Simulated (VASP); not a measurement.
# Ir (P-1) in VASP: relaxation of cell and atoms with r2SCAN

Aim: the relaxation of cell and atoms of Ir with r2SCAN.

All numbers are computed with VASP 6.6.1; they aren't measurements. Logs are shortened: lines on timing, memory, paths and dates and some standing lists are left out, and cuts for length are marked.

## 1. The cell of the first run

The typed cell holds 2 atoms: a = 2.729 Å, b = 2.729 Å, c = 4.422 Å, α = 90.00°, β = 90.00°, γ = 120.00°.

## 2. Relaxation of cell and atoms, r2SCAN

File POSCAR:

```
Ir
1.0
    2.7292665793      0.0000000000      0.0000000000
   -1.3646332897      2.3636141914      0.0000000000
    0.0000000000      0.0000000000      4.4217407521
Ir
2
Direct
    0.7276919922      0.3788848267      0.7507165353
    0.2723080078      0.6211151733      0.2492834647
```

File INCAR.step1:

```
PREC = Accurate ; ENCUT = 600
ISMEAR = 0 ; SIGMA = 0.15
LREAL = F ; LASPH = T
NELM = 80 ; GGA = PE
ALGO = Normal ; EDIFF = 1E-4
LWAVE = T ; LCHARG = F
KPAR = 4
```

File INCAR.step2:

```
PREC = Accurate ; ENCUT = 600
EDIFF = 1E-6 ; ISMEAR = 0
SIGMA = 0.15 ; LREAL = F
LASPH = T ; NELM = 80
ALGO = Normal ; ISIF = 3
LWAVE = F ; LCHARG = F
METAGGA = R2SCAN ; LMIXTAU = T
IBRION = 2 ; NSW = 100
EDIFFG = -0.01 ; ISTART = 1
KPAR = 4
```

File KPOINTS:

```
regular mesh
0
Gamma
  12 12 8
```

Potentials or basis: VASP PAW PBE potentials, release 64 (Ir).

The run is started by

```console
$ cat potpaw_PBE.64/Ir/POTCAR > POTCAR
$ cp INCAR.step1 INCAR
$ mpirun -np 4 vasp_std > vasp.out
$ cp INCAR.step2 INCAR
$ mpirun -np 4 vasp_std > vasp.out
```

OUTCAR:

```text
PREC = Accurate
   ENCUT = 600
   EDIFF = 1E-6
   ISMEAR = 0
   LREAL = F
   LASPH = T
   NELM = 80
   ISIF = 3
   METAGGA = R2SCAN
   IBRION = 2
   NSW = 100
   EDIFFG = -0.01
   ISTART = 1

 ion  position               nearest neighbor table
   1  0.728  0.379  0.751-   2 2.55   2 2.57   2 2.77   2 2.78   2 2.85   2 2.86
   2  0.272  0.621  0.249-   1 2.55   1 2.57   1 2.77   1 2.78   1 2.85   1 2.86

  LATTYP: Found a hexagonal cell.
 ALAT       =     2.7292665793
 C/A-ratio  =     1.6201205062

  Lattice vectors:

 A1 = (   2.7292665793,   0.0000000000,   0.0000000000)
 A2 = (  -1.3646332897,   2.3636141914,   0.0000000000)
 A3 = (   0.0000000000,   0.0000000000,   4.4217407521)

Analysis of symmetry for initial positions (statically):
=====================================================================
 Subroutine PRICEL returns:
 Original cell was already a primitive cell.

 Routine SETGRP: Setting up the symmetry group for a
 hexagonal supercell.

 Subroutine GETGRP returns: Found  2 space group operations
 (whereof  2 operations were pure point group operations)
 out of a pool of 24 trial point group operations.

The static configuration has the point symmetry S_2 .

Analysis of symmetry for dynamics (positions and initial velocities):
=====================================================================
 Subroutine PRICEL returns:
 Original cell was already a primitive cell.

 Routine SETGRP: Setting up the symmetry group for a
 hexagonal supercell.

 Subroutine GETGRP returns: Found  2 space group operations
 (whereof  2 operations were pure point group operations)
 out of a pool of 24 trial point group operations.

The dynamic configuration has the point symmetry S_2 .

 Subroutine INISYM returns: Found  2 space group operations
 (whereof  2 operations are pure point group operations),
 and found     1 'primitive' translations

----------------------------------------------------------------------------------------

                                     Primitive cell

  volume of cell :      28.5244

  direct lattice vectors                    reciprocal lattice vectors
     2.729266579  0.000000000  0.000000000     0.366398800  0.211540446  0.000000000
    -1.364633290  2.363614191  0.000000000     0.000000000  0.423080892  0.000000000
     0.000000000  0.000000000  4.421740752     0.000000000  0.000000000  0.226155276

  length of vectors
     2.729266579  2.729266579  4.421740752     0.423080892  0.423080892  0.226155276

  position of ions in fractional coordinates (direct lattice)
     0.727691992  0.378884827  0.750716535
     0.272308008  0.621115173  0.249283465
[... 111 lines left out ...]
  energy-cutoff  :      600.00
  volume of cell :       28.52
 maximum number of plane-waves:       978
 NGX is ok and might be reduce to    24

--------------------------------------- Ionic step        1  -------------------------------------------

 number of electron      18.0000000 magnetization

 Free energy of the ion-electron system (eV)
  ---------------------------------------------------
  ext. energy  EPLUGINS =         0.00000000
  ---------------------------------------------------
  free energy    TOTEN  =      -104.34613880 eV

  energy without entropy =     -104.31813322  energy(sigma->0) =     -104.33213601

------------------------ aborting loop because EDIFF is reached ----------------------------------------

  FORCE on cell =-STRESS in cart. coord.  units (eV):
  Direction    XX          YY          ZZ          XY          YZ          ZX
  --------------------------------------------------------------------------------------
  -------------------------------------------------------------------------------------
  Total        0.9366929      0.5783482      2.2440663      0.4833203      0.0471183      0.0659245
  in kB       52.6128670     32.4850959    126.0463993     27.1474984      2.6465745      3.7028946
  external PRESSURE =      70.3814541 kB  Pullay stress =       0.0000000 kB
[... 89 lines left out ...]
  FREE ENERGIE OF THE ION-ELECTRON SYSTEM (eV)
  ---------------------------------------------------
  free  energy   TOTEN  =      -104.4243809989 eV

  energy  without entropy=     -104.3954862274  energy(sigma->0) =     -104.40993361

 E-fermi :   9.9863     XC(G=0): -15.2040

 val. band max:        9.9793976767   @ k =  -0.2500   0.2500   0.3750
 cond. band min:       9.9919196002   @ k =   0.4167  -0.1667   0.0000
 fundamental gap:      0.0125219235
 Fermi energy:         9.9862915564

 k-point     1 :       0.0000    0.0000    0.0000
  band No.  band energies     occupation
      1      -1.4744      2.00000
      2       1.6536      2.00000
      3       5.9788      2.00000
      4       6.0850      2.00000
      5       6.1028      2.00000
      6       6.7434      2.00000
      7       6.7565      2.00000
      8       7.5511      2.00000
      9       7.5895      2.00000
     10       9.2298      2.00000
     11      10.2338      0.01961
     12      10.2755      0.00640
     13      17.2539      0.00000
[... 356 lines left out ...]
      2       2.9804      2.00000
      3       4.7482      2.00000
      4       5.2159      2.00000
      5       6.0390      2.00000
      6       6.4320      2.00000
      7       7.2912      2.00000
      8       7.4139      2.00000
      9       7.7388      2.00000
     10       8.3728      2.00000
     11      10.6107      0.00000
     12      15.3788      0.00000
     13      16.9928      0.00000

 [... further k-points ...]

[... ionic steps 4 to 14 ...]

--------------------------------------- Ionic step       15  -------------------------------------------

 number of electron      17.9999999 magnetization

------------------------ aborting loop because EDIFF is reached ----------------------------------------
[... 67 lines left out ...]
--------------------------------------- Ionic step       17  -------------------------------------------

 number of electron      17.9999999 magnetization

 Free energy of the ion-electron system (eV)
  ---------------------------------------------------
  ext. energy  EPLUGINS =         0.00000000
  ---------------------------------------------------
  free energy    TOTEN  =      -104.58020100 eV

  energy without entropy =     -104.55584284  energy(sigma->0) =     -104.56802192

 E-fermi :  10.0601     XC(G=0): -15.2344

 val. band max:       10.0509319132   @ k =   0.2500   0.0000   0.3750
 cond. band min:      10.0820309677   @ k =   0.4167  -0.1667   0.0000
 fundamental gap:      0.0310990545
 Fermi energy:        10.0601074377

 k-point     1 :       0.0000    0.0000    0.0000
  band No.  band energies     occupation
      1      -1.4478      2.00000
      2       1.6777      2.00000
      3       6.0128      2.00000
      4       6.1422      2.00000
      5       6.1449      2.00000
      6       6.8001      2.00000
      7       6.8018      2.00000
      8       7.6400      2.00000
      9       7.6460      2.00000
     10       9.2773      2.00000
     11      10.3299      0.01097
     12      10.3363      0.00921
     13      17.3505      0.00000
[... 397 lines left out ...]
  FREE ENERGIE OF THE ION-ELECTRON SYSTEM (eV)
  ---------------------------------------------------
  free  energy   TOTEN  =      -104.5802009961 eV

  energy  without entropy=     -104.5558428400  energy(sigma->0) =     -104.56802192

 reached required accuracy - stopping structural energy minimisation
```

OSZICAR.step1:

```text
N       E                     dE             d eps       ncg     rms          rms(c)
DAV:   1     0.165489823643E+03    0.16549E+03   -0.94590E+03 15080   0.156E+03
DAV:   2    -0.112035485198E+02   -0.17669E+03   -0.16363E+03 15385   0.388E+02
DAV:   3    -0.182605320210E+02   -0.70570E+01   -0.66062E+01 18819   0.863E+01
DAV:   4    -0.183874512234E+02   -0.12692E+00   -0.12562E+00 16254   0.107E+01
DAV:   5    -0.183897803284E+02   -0.23291E-02   -0.23274E-02 18878   0.139E+00    0.219E+01
DAV:   6    -0.175059104319E+02    0.88387E+00   -0.13873E+00 17528   0.166E+01    0.926E+00
DAV:   7    -0.173347737920E+02    0.17114E+00   -0.47552E-01 18690   0.926E+00    0.209E+00
DAV:   8    -0.173250631742E+02    0.97106E-02   -0.66069E-03 16109   0.949E-01    0.752E-01
DAV:   9    -0.173227613728E+02    0.23018E-02   -0.39149E-03 18330   0.931E-01    0.197E-02
DAV:  10    -0.173227724705E+02   -0.11098E-04   -0.16556E-05  9065   0.454E-02
   1 F= -.17322772E+02 E0= -.17308344E+02  d E =-.288574E-01
```

Run time: 60 min. Hardware: 4 MPI ranks of AMD EPYC 9755, shared host; peak memory 0.36 GiB.

Results:

```yaml
Free_energy: -104.5802 eV
Relaxed_volume: 14.36 Å³/atom
Relaxed_cell: a = 2.732 Å, b = 2.732 Å, c = 4.443 Å, α = 90.00°, β = 90.01°, γ = 120.00°
Space_group_after_relaxing_to_0.1_Å: P6_3/mmc (No. 194)
Energy_gained_by_relaxing: 117.0 meV/atom
Ionic_steps: 17
Pressure_after_relaxing: 0.0 GPa
Largest_force_after_relaxing: 0.005 eV/Å
Band_gap_on_the_k_mesh: zero (bands 9 and 10 overlap by 3.39 eV)
```

Forces on the atoms (eV/Å):
```
Ir  -0.004 -0.003  0.001
Ir   0.004  0.003 -0.001
```

Step by step:
```csv
step,energy change (eV),largest force (eV/Å),pressure (GPa),volume (Å³)
1,0.0000,1.5109,7.04,28.52
2,0.0442,0.5007,-23.73,31.17
3,-0.0782,0.9621,-8.63,29.64
4,-0.1890,0.4388,1.38,28.66
5,-0.1905,0.3546,3.11,28.52
6,-0.2292,0.2103,-0.70,28.77
7,-0.2317,0.1317,-0.13,28.73
8,-0.2336,0.0643,0.52,28.67
9,-0.2337,0.0549,0.70,28.66
10,-0.2333,0.0342,-1.58,28.84
11,-0.2339,0.0434,-0.16,28.73
12,-0.2340,0.0238,0.00,28.72
13,-0.2340,0.0141,0.06,28.71
14,-0.2341,0.0062,-0.10,28.72
15,-0.2341,0.0061,-0.10,28.72
16,-0.2341,0.0042,0.22,28.70
17,-0.2341,0.0052,0.04,28.71
```

Final structure:
```
CELL_PARAMETERS angstrom
2.73162 0.00010 -0.00028
-1.36570 2.36568 -0.00004
-0.00044 -0.00029 4.44276
ATOMIC_POSITIONS crystal
Ir 0.66686 0.33345 0.74999
Ir 0.33314 0.66655 0.25001
```

Levels at points of the mesh, in eV from the Fermi level:
| k point | band 5 | band 6 | band 7 | band 8 | band 9 | band 10 | band 11 | band 12 | band 13 |
| --- | --- | --- | --- | --- | --- | --- | --- | --- | --- |
| (0.00, 0.00, 0.00) | -3.92 | -3.26 | -3.26 | -2.42 | -2.41 | -0.78 | 0.27 | 0.28 | 7.29 |
| (0.50, 0.00, 0.00) | -3.68 | -3.48 | -3.06 | 0.73 | 0.95 | 1.15 | 3.05 | 4.57 | 8.62 |
| (0.00, 0.50, 0.00) | -3.68 | -3.48 | -3.06 | 0.74 | 0.95 | 1.15 | 3.05 | 4.57 | 8.62 |
| (0.50, 0.50, 0.00) | -3.68 | -3.48 | -3.06 | 0.74 | 0.95 | 1.15 | 3.05 | 4.57 | 8.62 |
| (0.00, 0.00, 0.50) | -4.04 | -4.04 | -4.04 | -4.04 | -0.50 | -0.50 | -0.50 | -0.49 | 14.37 |
| (0.50, 0.00, 0.50) | -2.17 | -2.17 | -0.95 | -0.95 | 0.98 | 0.98 | 2.09 | 2.09 | 7.99 |
| (0.00, 0.50, 0.50) | -2.17 | -2.17 | -0.96 | -0.96 | 0.98 | 0.98 | 2.09 | 2.09 | 7.98 |
| (0.50, 0.50, 0.50) | -2.17 | -2.17 | -0.96 | -0.96 | 0.98 | 0.98 | 2.09 | 2.09 | 7.98 |

Caveat: the PAW data sets were made with another functional, which shifts forces and pressure a little; spin-orbit coupling is left out, which moves the levels of the heavy elements.

The gap in the log of VASP goes by the Fermi energy; the results here count the filled bands.